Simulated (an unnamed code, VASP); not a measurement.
## SiGe: VASP beside the unnamed code

File INCAR:

```
SYSTEM = SiGe
ALGO = Normal
EDIFF = 1E-6
ENCUT = 520
GGA = CA
ISIF = 2
ISMEAR = 0
LASPH = .TRUE.
LCHARG = .TRUE.
LELF = .TRUE.
LREAL = .FALSE.
LVHAR = .TRUE.
LWAVE = .FALSE.
NBANDS = 26
NELM = 100
PREC = Accurate
SIGMA = 0.03
```

Contents of KPOINTS:

```
k-points
0
G
  12 12 6
  0 0 0
```

File POSCAR:

```
SiGe
1.0
    4.0559604211      0.0000000000      0.0000000000
   -2.0279802105      3.5125647614      0.0000000000
    0.0000000000      0.0000000000      5.5874910761
Si Ge
2 2
Direct
    0.6666666667      0.3333333333      0.8745031008
    0.3333333333      0.6666666667      0.3745031008
    0.6666666667      0.3333333333      0.5004958992
    0.3333333333      0.6666666667      0.0004958992
```

Input for the unnamed code:

```yaml
crystal:
  lattice:
    - [4.0559604211, 0.0, 0.0]
    - [-2.0279802105, 3.5125647614, 0.0]
    - [0.0, 0.0, 5.5874910761]
  atoms:
    - { symbol: Si, position: [0.6666666667, 0.3333333333, 0.8745031008] }
    - { symbol: Si, position: [0.3333333333, 0.6666666667, 0.3745031008] }
    - { symbol: Ge, position: [0.6666666667, 0.3333333333, 0.5004958992] }
    - { symbol: Ge, position: [0.3333333333, 0.6666666667, 0.0004958992] }
basis:
  ecutwfc: 420
kpoints:
  mp_grid: { grid: [12, 12, 6] }
hamiltonian:
  xc: lda
  pseudopotentials: { kind: paw, paw: { folder: soft_1 } }
scf:
  occupations: { method: gaussian, width: 0.03 }
output:
  forces: true
  stress: true
  eigenvalues: true
```

Alike in both runs: task single point; functional LDA; k mesh 12 × 12 × 6; occupations gaussian, width 0.03 eV; no spin polarisation.

|  | VASP | unnamed code |
| --- | --- | --- |
| version | VASP 6.6.1 | unnamed code |
| potentials or method | VASP PAW LDA potentials, release 64 (Si, Ge_d), cutoff 520 eV | scalar-relativistic, plane waves, PAW |
| valence electrons in the cell | 36 | 36 |

VASP gave:

* gap on the k mesh at the Fermi level (eV): none
* pressure (GPa): 9.9
* traceless stress, the component that is largest in VASP (GPa): 35.90
* rms of the force components (eV/Å): 2.169

Which values does the unnamed code return?

gap on the k mesh at the Fermi level (eV): none; pressure (GPa): 9.9; traceless stress, the component that is largest in VASP (GPa): 35.94; rms of the force components (eV/Å): 2.170.

LDA's correlation is that of Perdew and Zunger in VASP and of Perdew and Wang (1992) in the unnamed code. Atom by atom the forces differ by 0.000 eV/Å (rms over components). A gap of «none» marks a metal or a gap that the smearing closes.

Cost of the runs:

- unnamed code: 23 s of wall time on 1 thread of an Arm Neoverse N1, started by `dft run input.yaml --threads 1 --pin off --max-ram 2048MiB --backend cpu --events-out ev --progress --plain --runs-dir out`.

Each run was timed once on a shared host, so it is rough. A time includes anything else that the run computed. The unnamed code was a development build.
